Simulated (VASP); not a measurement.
# Mg3Sb2 (P-3m1) in VASP: notebook, part 2 of 2

VASP 6.6.1. Earlier steps stand in the parts before.

## 4. Single point, PBE (volume scaled by 0.94)

File INCAR:

```
SYSTEM = Mg3Sb2
PREC     = Accurate       ! precision mode
ENCUT    = 600            ! plane-wave cutoff, eV
EDIFF    = 1E-6           ! SCF threshold, eV
ISMEAR   = -1             ! smearing method
SIGMA    = 0.05           ! smearing width, eV
LREAL    = .False.        ! projectors in reciprocal space
LASPH    = .True.         ! aspherical terms in the spheres
NELM     = 120            ! most SCF steps
ALGO     = Normal         ! electronic algorithm
ISIF     = 2              ! what is computed and relaxed
LWAVE    = .False.        ! write WAVECAR
LCHARG   = .True.         ! write CHGCAR
GGA      = PE             ! functional
LELF     = .True.         ! ELF
LVHAR    = .True.       
NBANDS   = 16             ! bands
GGA_COMPAT= .False.
```

File KPOINTS:

```
regular mesh
0
Gamma
  7 7 4
  0 0 0
```

File POSCAR:

```
Mg3Sb2
1.0
    4.4884635501      0.0000000000      0.0000000000
   -2.2442317751      3.8871234583      0.0000000000
    0.0000000000      0.0000000000      7.0961217715
Sb Mg
2 3
Direct
    0.6666666667      0.3333333333      0.7650000000
    0.3333333333      0.6666666667      0.2350000000
    0.0000000000      0.0000000000      0.0000000000
    0.6666666667      0.3333333333      0.3700000000
    0.3333333333      0.6666666667      0.6300000000
```

Run with:

```bash
$ cat potpaw_PBE.64/Sb/POTCAR potpaw_PBE.64/Mg/POTCAR > POTCAR
$ mpirun -np 1 vasp_std > vasp.out
```

Wall time 34 s (1 thread of Intel Xeon 6975P-C (Granite Rapids), shared host); peak memory 0.28 GiB.

The run converged. Its results:

```
Free energy            : -14.4788 eV
Pressure               : 4.3 GPa
Largest force          : 0.730 eV/Å
Band gap on the k mesh : 0.39 eV, indirect (least direct gap 1.46 eV)
```

Forces in eV/Å, atoms in the order of the input:
```
Sb   0.000  0.000  0.730
Sb   0.000  0.000 -0.730
Mg   0.000  0.000  0.000
Mg   0.000  0.000 -0.183
Mg   0.000  0.000  0.183
```

Stress tensor (GPa, compression positive):
```
4.07 0.00 0.00
0.00 4.07 0.00
0.00 0.00 4.79
```

Levels at points of the mesh, in eV from the valence-band top:
| k point | band 4 | band 5 | band 6 | band 7 | band 8 | band 9 | band 10 | band 11 | band 12 | band 13 |
| --- | --- | --- | --- | --- | --- | --- | --- | --- | --- | --- |
| (0.00, 0.00, 0.00) | -1.11 | -1.11 | -0.34 | -0.34 | 0.00 | 1.49 | 1.52 | 3.18 | 3.18 | 4.11 |
| (0.00, 0.00, 0.50) | -3.09 | -0.82 | -0.82 | -0.65 | -0.65 | 1.98 | 2.18 | 2.86 | 2.86 | 3.58 |

Caveat: spin-orbit coupling is left out, which moves the levels of the heavy elements. A k mesh can miss the band edges.

## 5. Single point, PBE (volume scaled by 0.96)

File INCAR:

```
ALGO = Normal ; EDIFF = 1E-6
ENCUT = 600 ; GGA = PE
GGA_COMPAT = False ; ISIF = 2
ISMEAR = -1 ; LASPH = True
LCHARG = True ; LELF = True
LREAL = False ; LVHAR = True
LWAVE = False ; NBANDS = 16
NELM = 120 ; PREC = Accurate
SIGMA = 0.05
```

File KPOINTS:

```
k-points
0
Gamma
  7 7 4
```

Changes to POSCAR since step 4:

```diff
@@ -2,5 +2,5 @@
 1.0
-    4.4884635501      0.0000000000      0.0000000000
-   -2.2442317751      3.8871234583      0.0000000000
-    0.0000000000      0.0000000000      7.0961217715
+    4.5200734898      0.0000000000      0.0000000000
+   -2.2600367449      3.9144984691      0.0000000000
+    0.0000000000      0.0000000000      7.1460961066
 Sb Mg
```

Potentials or basis: VASP PAW PBE potentials, release 64 (Sb, Mg).

Run with:

```bash
$ cat potpaw_PBE.64/Sb/POTCAR potpaw_PBE.64/Mg/POTCAR > POTCAR
$ mpirun -np 1 vasp_std > vasp.out
```

OUTCAR:

```text
EDIFF = 1E-6
   ENCUT = 600
   GGA = PE
   ISIF = 2
   ISMEAR = -1
   LASPH = True
   LREAL = False
   NELM = 120
   PREC = Accurate

 ion  position               nearest neighbor table
   1  0.667  0.333  0.765-   5 2.78   5 2.78   5 2.78   4 2.82   3 3.10   3 3.10   3 3.10
   2  0.333  0.667  0.235-   4 2.78   4 2.78   4 2.78   5 2.82   3 3.10   3 3.10   3 3.10
   3  0.000  0.000  0.000-   1 3.10   2 3.10   2 3.10   1 3.10   1 3.10   2 3.10
   4  0.667  0.333  0.370-   2 2.78   2 2.78   2 2.78   1 2.82   5 3.20   5 3.20   5 3.20
   5  0.333  0.667  0.630-   1 2.78   1 2.78   1 2.78   2 2.82   4 3.20   4 3.20   4 3.20

  LATTYP: Found a hexagonal cell.
 ALAT       =     4.5200734898
 C/A-ratio  =     1.5809690092

  Lattice vectors:

 A1 = (   4.5200734898,   0.0000000000,   0.0000000000)
 A2 = (  -2.2600367449,   3.9144984691,   0.0000000000)
 A3 = (   0.0000000000,   0.0000000000,   7.1460961066)

Analysis of symmetry for initial positions (statically):
=====================================================================
 Subroutine PRICEL returns:
 Original cell was already a primitive cell.
[... 179 lines left out ...]
 fundamental gap:      0.3975240689
 Fermi energy:         4.8254805441

 k-point     1 :       0.0000    0.0000    0.0000
  band No.  band energies     occupation
      1      -5.7326      2.00000
      2      -4.4267      2.00000
      3      -0.3323      2.00000
      4       3.6020      2.00000
      5       3.6020      2.00000
      6       4.3545      1.99984
[... 433 lines left out ...]
      3      -0.1390      2.00000
      4       0.1147      2.00000
      5       2.9339      2.00000
      6       2.9607      2.00000
[... 8 lines left out ...]
     15      10.6857      0.00000
     16      10.9002      0.00000

 [... further k-points ...]

------------------------ aborting loop because EDIFF is reached ----------------------------------------

  FORCE on cell =-STRESS in cart. coord.  units (eV):
  Direction    XX          YY          ZZ          XY          YZ          ZX
  --------------------------------------------------------------------------------------
  -------------------------------------------------------------------------------------
  Total        2.2375225      2.2375225      2.8019115      0.0000000     -0.0000000     -0.0000000
  in kB       28.3522488     28.3522488     35.5037738      0.0000000     -0.0000000     -0.0000000
  external PRESSURE =      30.7360905 kB  Pullay stress =       0.0000000 kB

 VOLUME and BASIS-vectors are now :
 -----------------------------------------------------------------------------
  energy-cutoff  :      600.00
  volume of cell :      126.44
      direct lattice vectors                 reciprocal lattice vectors
     4.520073490  0.000000000  0.000000000     0.221235341  0.127730284  0.000000000
    -2.260036745  3.914498469  0.000000000     0.000000000  0.255460567  0.000000000
     0.000000000  0.000000000  7.146096107     0.000000000  0.000000000  0.139936545

 POSITION                                       TOTAL-FORCE (eV/Angst)
 -----------------------------------------------------------------------------------
      2.26004      1.30483      5.46676        -0.000000     -0.000000      0.647019
     -0.00000      2.60967      1.67933         0.000000      0.000000     -0.647019
      0.00000      0.00000      0.00000        -0.000000      0.000000      0.000000
      2.26004      1.30483      2.64406        -0.000000      0.000000     -0.172094
     -0.00000      2.60967      4.50204        -0.000000     -0.000000      0.172094
 -----------------------------------------------------------------------------------
    total drift:                                0.000000      0.000000      0.000000

  FREE ENERGIE OF THE ION-ELECTRON SYSTEM (eV)
  ---------------------------------------------------
  free  energy   TOTEN  =       -14.5392734777 eV

  energy  without entropy=      -14.5388975938  energy(sigma->0) =      -14.53908554
```

OSZICAR:

```text
N       E                     dE             d eps       ncg     rms          rms(c)
DAV:   1     0.479595224656E+02    0.47960E+02   -0.55626E+03   896   0.852E+02
DAV:   2    -0.116986412474E+02   -0.59658E+02   -0.53877E+02  1192   0.122E+02
DAV:   3    -0.150891748884E+02   -0.33905E+01   -0.33637E+01  1224   0.299E+01
DAV:   4    -0.151271616223E+02   -0.37987E-01   -0.37984E-01  1072   0.375E+00
DAV:   5    -0.151278437302E+02   -0.68211E-03   -0.68210E-03  1256   0.548E-01    0.454E+00
DAV:   6    -0.146432656394E+02    0.48458E+00   -0.49182E-01  1096   0.285E+00    0.277E+00
DAV:   7    -0.145402119877E+02    0.10305E+00   -0.39778E-01  1168   0.261E+00    0.107E+00
DAV:   8    -0.145395352064E+02    0.67678E-03   -0.28509E-02   976   0.841E-01    0.209E-01
DAV:   9    -0.145392052173E+02    0.32999E-03   -0.91938E-04  1144   0.177E-01    0.503E-02
DAV:  10    -0.145392866800E+02   -0.81463E-04   -0.20858E-04  1088   0.670E-02    0.278E-02
DAV:  11    -0.145392718486E+02    0.14831E-04   -0.54635E-05  1088   0.312E-02    0.513E-03
DAV:  12    -0.145392734456E+02   -0.15969E-05   -0.38908E-06  1096   0.102E-02    0.435E-03
DAV:  13    -0.145392734777E+02   -0.32174E-07   -0.10040E-07   648   0.177E-03
   1 F= -.14539273E+02 E0= -.14539086E+02  d E =-.375884E-03
```

It took 35 s on 1 thread of Intel Xeon 6975P-C (Granite Rapids), shared host; peak memory 0.29 GiB.

What came out:

```yaml
Free_energy: -14.5393 eV
Pressure: 3.1 GPa
Largest_force: 0.647 eV/Å
Band_gap_on_the_k_mesh: 0.40 eV, indirect (least direct gap 1.39 eV)
```

Forces on the atoms (eV/Å):
```
Sb   0.000  0.000  0.647
Sb   0.000  0.000 -0.647
Mg   0.000  0.000  0.000
Mg   0.000  0.000 -0.172
Mg   0.000  0.000  0.172
```

Caveat: spin-orbit coupling is left out, which moves the levels of the heavy elements.

## 6. Single point, PBE (volume scaled by 0.98)

File INCAR:

```
SYSTEM = Mg3Sb2
PREC = Accurate
ENCUT = 600
EDIFF = 1E-6
ISMEAR = -1
SIGMA = 0.05
LREAL = .False.
LASPH = .True.
NELM = 120
ALGO = Normal
ISIF = 2
LWAVE = .False.
LCHARG = .False.
GGA = PE
NBANDS = 16
GGA_COMPAT = .False.
```

File KPOINTS:

```
Automatic mesh
0
Gamma
  7 7 4
  0 0 0
```

Changes to POSCAR since step 5:

```diff
@@ -2,5 +2,5 @@
 1.0
-    4.5200734898      0.0000000000      0.0000000000
-   -2.2600367449      3.9144984691      0.0000000000
-    0.0000000000      0.0000000000      7.1460961066
+    4.5512473956      0.0000000000      0.0000000000
+   -2.2756236978      3.9414958634      0.0000000000
+    0.0000000000      0.0000000000      7.1953810854
 Sb Mg
```

Potentials or basis: VASP PAW PBE potentials, release 64 (Sb, Mg).

Run with:

```bash
$ cat potpaw_PBE.64/Sb/POTCAR potpaw_PBE.64/Mg/POTCAR > POTCAR
$ mpirun -np 1 vasp_std > vasp.out
```

It took 32 s on 1 thread of Intel Xeon 6975P-C (Granite Rapids), shared host; peak memory 0.29 GiB.

It converged, with:

```
Free energy            : -14.5805 eV
Pressure               : 2.0 GPa
Largest force          : 0.569 eV/Å
Band gap on the k mesh : 0.37 eV, indirect (least direct gap 1.28 eV)
```

Forces on the atoms (eV/Å):
```
Sb   0.000  0.000  0.569
Sb   0.000  0.000 -0.569
Mg   0.000  0.000  0.000
Mg   0.000  0.000 -0.162
Mg   0.000  0.000  0.162
```

Stress tensor (GPa, compression positive):
```
1.72 0.00 0.00
0.00 1.72 0.00
0.00 0.00 2.43
```

Levels at points of the mesh, in eV from the valence-band top:
| k point | band 6 | band 7 | band 8 | band 9 | band 10 | band 11 |
| --- | --- | --- | --- | --- | --- | --- |
| (0.00, 0.00, 0.00) | -0.32 | -0.32 | 0.00 | 1.28 | 1.39 | 3.15 |
| (0.00, 0.00, 0.50) | -0.79 | -0.62 | -0.62 | 1.90 | 2.03 | 2.84 |

Caveat: spin-orbit coupling is left out, which moves the levels of the heavy elements.

## 7. Overview

| level | cell | gap on the mesh (eV) | pressure (GPa) | largest force (eV/Å) |
| --- | --- | --- | --- | --- |
| PBEsol | a = 4.642, b = 4.642, c = 7.339 Å, angles 90.0, 90.0, 120.0°, 5 atoms | 0.29 | -2.0 | 0.34 |
| PBEsol | a = 4.672, b = 4.672, c = 7.386 Å, angles 90.0, 90.0, 120.0°, 5 atoms | 0.27 | -2.7 | 0.29 |
| PBE | a = 4.488, b = 4.488, c = 7.096 Å, angles 90.0, 90.0, 120.0°, 5 atoms | 0.39 | 4.3 | 0.73 |
| PBE | a = 4.520, b = 4.520, c = 7.146 Å, angles 90.0, 90.0, 120.0°, 5 atoms | 0.40 | 3.1 | 0.65 |
| PBE | a = 4.551, b = 4.551, c = 7.195 Å, angles 90.0, 90.0, 120.0°, 5 atoms | 0.37 | 2.0 | 0.57 |

Alike in all rows: task single point; potentials or basis VASP PAW PBE potentials, release 64 (Sb, Mg); no spin polarisation; k mesh 7 × 7 × 4; cutoff (eV) 600; smearing fermi-dirac 0.05 eV.

Caveats: spin-orbit coupling is left out, which moves the levels of the heavy elements; the PAW data sets were made with another functional, which shifts forces and pressure a little (some runs).

Total energies depend on the potentials used, so only differences within one code and one set of settings carry meaning.
